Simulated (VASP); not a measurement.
Here is a VASP 6.6.1 calculation.

INCAR

```
SYSTEM = TePb
PREC     = Accurate       ! precision mode
ENCUT    = 500            ! plane-wave cutoff, eV
EDIFF    = 1E-6           ! SCF threshold, eV
ISMEAR   = 0              ! smearing method
SIGMA    = 0.01           ! smearing width, eV
LREAL    = .False.        ! projectors in reciprocal space
LASPH    = .True.         ! aspherical terms in the spheres
NELM     = 120            ! most SCF steps
ALGO     = Normal         ! electronic algorithm
ISIF     = 2              ! what is computed and relaxed
LWAVE    = .False.        ! write WAVECAR
LCHARG   = .True.         ! write CHGCAR
GGA      = CA             ! functional
LELF     = .True.         ! ELF
LVHAR    = .True.       
NBANDS   = 17             ! bands
GGA_COMPAT= .False.
```

File KPOINTS:

```
regular mesh
0
Gamma
  6 6 6
  0 0 0
```

Contents of POSCAR:

```
TePb
1.0
    3.1749576043      3.1749576043      0.0000000000
   -3.1749576043      3.1749576043      0.0000000000
    0.0000000000      3.1749576043      3.1917495961
Te Pb
1 1
Direct
    0.5000000000      0.5000000000      0.0000000000
    0.0000000000      0.0000000000      0.0000000000
```

Potentials or basis: VASP PAW LDA potentials, release 64 (Te, Pb_d).

Launch:

```bash
$ cat potpaw_LDA.64/Te/POTCAR potpaw_LDA.64/Pb_d/POTCAR > POTCAR
$ mpirun -np 1 vasp_std > vasp.out
```

(1) Estimate the pressure.

(2) What does it give for the band gap on the k mesh?

Results:

(1) 0.6 GPa.

(2) 0.53 eV.

Caveat: the cell differs from its parent crystal (film at in-plane strain -0.005); spin-orbit coupling is left out, which moves the levels of the heavy elements.

The LDA single point behind this (2 atoms in its input) took 46 s on one MPI rank of AMD EPYC 7R43 (Zen 3). The host was shared with other jobs, which can slow a run.
